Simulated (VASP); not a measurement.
# Li (Im-3m) in VASP: relaxation of volume and atoms at fixed shape with PBEsol

Aim: the relaxation of volume and atoms at fixed shape of Li with PBEsol.

All numbers are computed with VASP 6.6.1; they aren't measurements. Logs are shortened: lines on timing, memory, paths and dates and some standing lists are left out, and cuts for length are marked.

## (1) The cell of the first run

The structure is cubic, space group Im-3m (No. 229). Conventional cell: a = 3.509 Å, b = 3.509 Å, c = 3.509 Å, α = 90.00°, β = 90.00°, γ = 90.00°. Li (site symmetry m-3m) has 14 Li at 3.04 to 3.51 Å within 4.0 Å.

## (2) Relaxation of volume and atoms at fixed shape, PBEsol

INCAR reads:

```
PREC = Accurate
ENCUT = 750
EDIFF = 1E-7
ISMEAR = -1
SIGMA = 0.05
LREAL = F
LASPH = T
NELM = 120
ALGO = Normal
ISIF = 8
LWAVE = F
LCHARG = F
GGA = PS
IBRION = 2
NSW = 60
EDIFFG = -0.02
GGA_COMPAT = F
NELMIN = 4
```

KPOINTS reads:

```
regular mesh
0
Gamma
  8 8 8
```

POSCAR reads:

```
Li
1.0
   -1.7546500000      1.7546500000      1.7546500000
    1.7546500000     -1.7546500000      1.7546500000
    1.7546500000      1.7546500000     -1.7546500000
Li
1
Direct
    0.0000000000      0.0000000000      0.0000000000
```

Potentials or basis: VASP PAW PBE potentials, release 64 (Li_sv).

Run with:

```console
> cat potpaw_PBE.64/Li_sv/POTCAR > POTCAR
> mpirun -np 1 vasp_std > vasp.out
```

OUTCAR:

```text
PREC = Accurate
   ENCUT = 750
   EDIFF = 1E-7
   ISMEAR = -1
   LREAL = F
   LASPH = T
   NELM = 120
   ISIF = 8
   GGA = PS
   IBRION = 2
   NSW = 60
   EDIFFG = -0.02
   NELMIN = 4

 ion  position               nearest neighbor table
   1  0.000  0.000  0.000-

  LATTYP: Found a body centered cubic cell.
 ALAT       =     3.5093000000

  Lattice vectors:

 A1 = (  -1.7546500000,   1.7546500000,   1.7546500000)
 A2 = (   1.7546500000,  -1.7546500000,   1.7546500000)
 A3 = (   1.7546500000,   1.7546500000,  -1.7546500000)

Analysis of symmetry for initial positions (statically):
=====================================================================
 Subroutine PRICEL returns:
 Original cell was already a primitive cell.

 Routine SETGRP: Setting up the symmetry group for a
 body centered cubic supercell.

 Subroutine GETGRP returns: Found 48 space group operations
 (whereof 48 operations were pure point group operations)
 out of a pool of 48 trial point group operations.

The static configuration has the point symmetry O_h .

Analysis of symmetry for dynamics (positions and initial velocities):
=====================================================================
 Subroutine PRICEL returns:
 Original cell was already a primitive cell.

 Routine SETGRP: Setting up the symmetry group for a
 body centered cubic supercell.

 Subroutine GETGRP returns: Found 48 space group operations
 (whereof 48 operations were pure point group operations)
 out of a pool of 48 trial point group operations.

The dynamic configuration has the point symmetry O_h .

 Subroutine INISYM returns: Found 48 space group operations
 (whereof 48 operations are pure point group operations),
 and found     1 'primitive' translations

----------------------------------------------------------------------------------------

                                     Primitive cell

  volume of cell :      21.6088

  direct lattice vectors                    reciprocal lattice vectors
    -1.754650000  1.754650000  1.754650000     0.000000000  0.284957114  0.284957114
     1.754650000 -1.754650000  1.754650000     0.284957114  0.000000000  0.284957114
     1.754650000  1.754650000 -1.754650000     0.284957114  0.284957114  0.000000000

  length of vectors
     3.039142950  3.039142950  3.039142950     0.402990215  0.402990215  0.402990215

  position of ions in fractional coordinates (direct lattice)
     0.000000000  0.000000000  0.000000000

  ion indices of the primitive-cell ions
   primitive index   ion index
                 1           1

----------------------------------------------------------------------------------------

 KPOINTS: regular mesh

Automatic generation of k-mesh.
 Grid dimensions read from file:
 generate k-points for:    8    8    8

 Generating k-lattice:

  Cartesian coordinates                     Fractional coordinates (reciprocal lattice)
     0.000000000  0.035619639  0.035619639     0.125000000  0.000000000  0.000000000
     0.035619639  0.000000000  0.035619639     0.000000000  0.125000000  0.000000000
     0.035619639  0.035619639  0.000000000     0.000000000  0.000000000  0.125000000

  Length of vectors
     0.050373777  0.050373777  0.050373777

  Shift w.r.t. Gamma in fractional coordinates (k-lattice)
     0.000000000  0.000000000  0.000000000

 Subroutine IBZKPT returns following result:
 ===========================================

 Found     29 irreducible k-points:

 Following reciprocal coordinates:
            Coordinates               Weight
  0.000000  0.000000  0.000000      1.000000
  0.125000  0.000000  0.000000     12.000000
  0.250000  0.000000  0.000000     12.000000
  0.375000  0.000000  0.000000     12.000000
  0.500000  0.000000  0.000000      6.000000
  0.125000  0.125000  0.000000     24.000000
[... 16 lines left out ...]
 -0.250000  0.250000  0.250000      6.000000
 -0.375000  0.375000  0.250000     24.000000
 [... further k-points ...]
   k-points           NKPTS =     29   k-points in BZ     NKDIM =     29   number of bands    NBANDS=      5
   number of dos      NEDOS =    301   number of ions     NIONS =      1
   total plane-waves  NPLWV =  21952
   dimension x,y,z NGX =    28 NGY =   28 NGZ =   28
   dimension x,y,z NGXF=    56 NGYF=   56 NGZF=   56
   ions per type =               1
   NGX,Y,Z   is equivalent  to a cutoff of  15.32, 15.32, 15.32 a.u.
   NGXF,Y,Z  is equivalent  to a cutoff of  30.63, 30.63, 30.63 a.u.
 SYSTEM =  unknown system
   PREC   = accura    normal or accurate (medium, high low for compatibility)
   ISTART =      0    job   : 0-new  1-cont  2-samecut
   ICHARG =      2    charge: 1-file 2-atom 10-const
   ISPIN  =      1    spin polarized calculation?
   LNONCOLLINEAR =      F non collinear calculations
   LSORBIT =      F    spin-orbit coupling
   LASPH  =      T    aspherical Exc in radial PAW
   ENCUT  =  750.0 eV  55.12 Ry    7.42 a.u.   6.79  6.79  6.79*2*pi/ulx,y,z
   NELM   =    120;   NELMIN=  4; NELMDL= -5     # of ELM steps
   EDIFF  = 0.1E-06   stopping-criterion for ELM
   LREAL  =      F    real-space projection
   EDIFFG = -.2E-01   stopping-criterion for IOM
   NSW    =     60    number of steps for IOM
   IBRION =      2    ionic relax: 0-MD 1-quasi-New 2-CG
   NFREE  =      1    steps in history (QN), initial steepest desc. (CG)
   ISIF   =      8    stress and relaxation
   ISYM   =      2    0-nonsym 1-usesym 2-fastsym
   POTIM  = 0.5000    time-step for ionic-motion
   TEBEG  =    0.0;   TEEND  =   0.0 temperature during run
   PSTRESS=    0.0 pullay stress
   NELECT =       3.0000    total number of electrons
   NUPDOWN=      -1.0000    fix difference up-down
   EMIN   =  10.00;   EMAX   =-10.00  energy-range for DOS
   EFERMI =   0.00;   METHOD = LEGACY
   ISMEAR =    -1;   SIGMA  =   0.05  broadening in eV -4-tet -1-fermi 0-gaus
   EFERMI_NEDOS =   21; number of points for ismear=-14 and -15
   IALGO  =     38    algorithm
   IMIX   =      4    mixing-type and parameters
     AMIX     =   0.40;   BMIX     =  1.00
     AMIX_MAG =   1.60;   BMIX_MAG =  1.00
  volume/ion in A,a.u.               =      21.61       145.82
  Fermi-wavevector in a.u.,A,eV,Ry     =   0.847692  1.601906  9.776898  0.718582
  Thomas-Fermi vector in A             =   1.963238
   LORBIT       =      0    0 simple, 1 ext, 2 COOP (PROOUT), +10 PAW based schemes
   GGA     = PS    functional components
   LHFCALC =     F    Hartree Fock is set to
   AEXX    =    0.0000 exact exchange contribution
   IVDW    =     0    specifies the selected vdW correction
   LEPSILON=     F    determine dielectric tensor
   LRPA    =     F    only Hartree local field effects (RPA)
 conjugate gradient relaxation of ions
 non-spin polarized calculation
  energy-cutoff  :      750.00
  volume of cell :       21.61
 maximum number of plane-waves:      1048
   NGX = 13   NGY = 13   NGZ = 13

--------------------------------------- Ionic step        1  -------------------------------------------

 number of electron       2.9999999 magnetization

 Free energy of the ion-electron system (eV)
  ---------------------------------------------------
  ext. energy  EPLUGINS =         0.00000000
  ---------------------------------------------------
  free energy    TOTEN  =        -1.95547445 eV

  energy without entropy =       -1.94789631  energy(sigma->0) =       -1.95168538

------------------------ aborting loop because EDIFF is reached ----------------------------------------

  FORCE on cell =-STRESS in cart. coord.  units (eV):
  Direction    XX          YY          ZZ          XY          YZ          ZX
  --------------------------------------------------------------------------------------
  -------------------------------------------------------------------------------------
  Total       -0.1172856     -0.1172856     -0.1172856      0.0000000      0.0000000      0.0000000
  in kB       -8.6960862     -8.6960862     -8.6960862      0.0000000      0.0000000      0.0000000
  external PRESSURE =      -8.6960862 kB  Pullay stress =       0.0000000 kB

 VOLUME and BASIS-vectors are now :
 -----------------------------------------------------------------------------
  energy-cutoff  :      750.00
  volume of cell :       21.61
      direct lattice vectors                 reciprocal lattice vectors
    -1.754650000  1.754650000  1.754650000     0.000000000  0.284957114  0.284957114
     1.754650000 -1.754650000  1.754650000     0.284957114  0.000000000  0.284957114
     1.754650000  1.754650000 -1.754650000     0.284957114  0.284957114  0.000000000
[... 36 lines left out ...]
 POSITION                                       TOTAL-FORCE (eV/Angst)
 -----------------------------------------------------------------------------------
      0.00000      0.00000      0.00000         0.000000      0.000000      0.000000
 -----------------------------------------------------------------------------------
    total drift:                               -0.000000     -0.000000     -0.000000

  FREE ENERGIE OF THE ION-ELECTRON SYSTEM (eV)
  ---------------------------------------------------
  free  energy   TOTEN  =        -1.9572292758 eV

  energy  without entropy=       -1.9496103857  energy(sigma->0) =       -1.95341983

--------------------------------------- Ionic step        3  -------------------------------------------

 number of electron       3.0000004 magnetization

 Free energy of the ion-electron system (eV)
  ---------------------------------------------------
  ext. energy  EPLUGINS =         0.00000000
  ---------------------------------------------------
  free energy    TOTEN  =        -1.95943642 eV

  energy without entropy =       -1.95170479  energy(sigma->0) =       -1.95557061

 E-fermi :   0.6501     XC(G=0):  -7.0060

 val. band max:        0.5809847486   @ k =   0.2500   0.2500   0.0000
 cond. band min:       0.7067408034   @ k =   0.3750   0.1250   0.0000
 fundamental gap:      0.1257560548
 Fermi energy:         0.6501266712

 k-point     1 :       0.0000    0.0000    0.0000
  band No.  band energies     occupation
      1     -45.2990      2.00000
      2      -2.9478      2.00000
      3      15.1950      0.00000
      4      15.1950      0.00000
      5      15.1950      0.00000

 k-point     2 :       0.1250    0.0000    0.0000
  band No.  band energies     occupation
      1     -45.2961      2.00000
      2      -2.6528      2.00000
      3      13.2206      0.00000
      4      14.0112      0.00000
      5      14.6954      0.00000

 k-point     3 :       0.2500    0.0000    0.0000
  band No.  band energies     occupation
      1     -45.2890      2.00000
      2      -1.7665      2.00000
      3       9.2819      0.00000
      4      12.3890      0.00000
      5      13.6162      0.00000
[... 153 lines left out ...]
 k-point    23 :      -0.2500    0.2500    0.2500
  band No.  band energies     occupation
      1     -45.2805      2.00000
      2      -0.5368      2.00000
      3       9.1312      0.00000
      4       9.1312      0.00000
      5      11.5302      0.00000

 k-point    24 :      -0.3750    0.3750    0.2500
  band No.  band energies     occupation
      1     -45.2746      2.00000
      2       0.9716      0.00322
      3       6.4963      0.00000
      4       8.0095      0.00000
      5      11.4097      0.00000

 [... further k-points ...]

------------------------ aborting loop because EDIFF is reached ----------------------------------------

  FORCE on cell =-STRESS in cart. coord.  units (eV):
  Direction    XX          YY          ZZ          XY          YZ          ZX
  --------------------------------------------------------------------------------------
  -------------------------------------------------------------------------------------
  Total       -0.0150432     -0.0150432     -0.0150432      0.0000000     -0.0000000      0.0000000
  in kB       -1.1833159     -1.1833159     -1.1833159      0.0000000     -0.0000000      0.0000000
  external PRESSURE =      -1.1833159 kB  Pullay stress =       0.0000000 kB

 VOLUME and BASIS-vectors are now :
 -----------------------------------------------------------------------------
  energy-cutoff  :      750.00
  volume of cell :       20.37
      direct lattice vectors                 reciprocal lattice vectors
    -1.720402130  1.720402130  1.720402130     0.000000000  0.290629726  0.290629726
     1.720402130 -1.720402130  1.720402130     0.290629726  0.000000000  0.290629726
     1.720402130  1.720402130 -1.720402130     0.290629726  0.290629726  0.000000000

 POSITION                                       TOTAL-FORCE (eV/Angst)
 -----------------------------------------------------------------------------------
      0.00000      0.00000      0.00000         0.000000      0.000000     -0.000000
 -----------------------------------------------------------------------------------
    total drift:                               -0.000000     -0.000000     -0.000000

  FREE ENERGIE OF THE ION-ELECTRON SYSTEM (eV)
  ---------------------------------------------------
  free  energy   TOTEN  =        -1.9594364233 eV

  energy  without entropy=       -1.9517047869  energy(sigma->0) =       -1.95557061

 reached required accuracy - stopping structural energy minimisation
```

It took 6.9 s on 1 thread of Intel Xeon (Emerald Rapids), shared host; peak memory 0.14 GiB.

Results:

| Property | Result |
| --- | --- |
| Free energy | -1.9594 eV |
| Relaxed volume | 20.37 Å³/atom |
| Relaxed cell | a = 2.980 Å, b = 2.980 Å, c = 2.980 Å, α = 109.47°, β = 109.47°, γ = 109.47° |
| Space group after relaxing (to 0.1 Å) | Im-3m (No. 229) |
| Energy gained by relaxing | 4.0 meV/atom |
| Ionic steps | 3 |
| Pressure after relaxing | -0.1 GPa |
| Band gap on the k mesh | zero (an odd number of electrons rules out a gap without spin polarisation) |

The path:
| step | energy change (eV) | largest force (eV/Å) | pressure (GPa) | volume (Å³) |
| --- | --- | --- | --- | --- |
| 1 | 0.0000 | 0.0000 | -0.87 | 21.61 |
| 2 | -0.0018 | 0.0000 | -0.67 | 21.24 |
| 3 | -0.0040 | 0.0000 | -0.12 | 20.37 |

Final structure:
```
CELL_PARAMETERS angstrom
-1.72040 1.72040 1.72040
1.72040 -1.72040 1.72040
1.72040 1.72040 -1.72040
ATOMIC_POSITIONS crystal
Li 0.00000 0.00000 0.00000
```

Caveat: the PAW data sets were made with another functional, which shifts forces and pressure a little.

The gap in the log of VASP goes by the Fermi energy; the results here count the filled bands.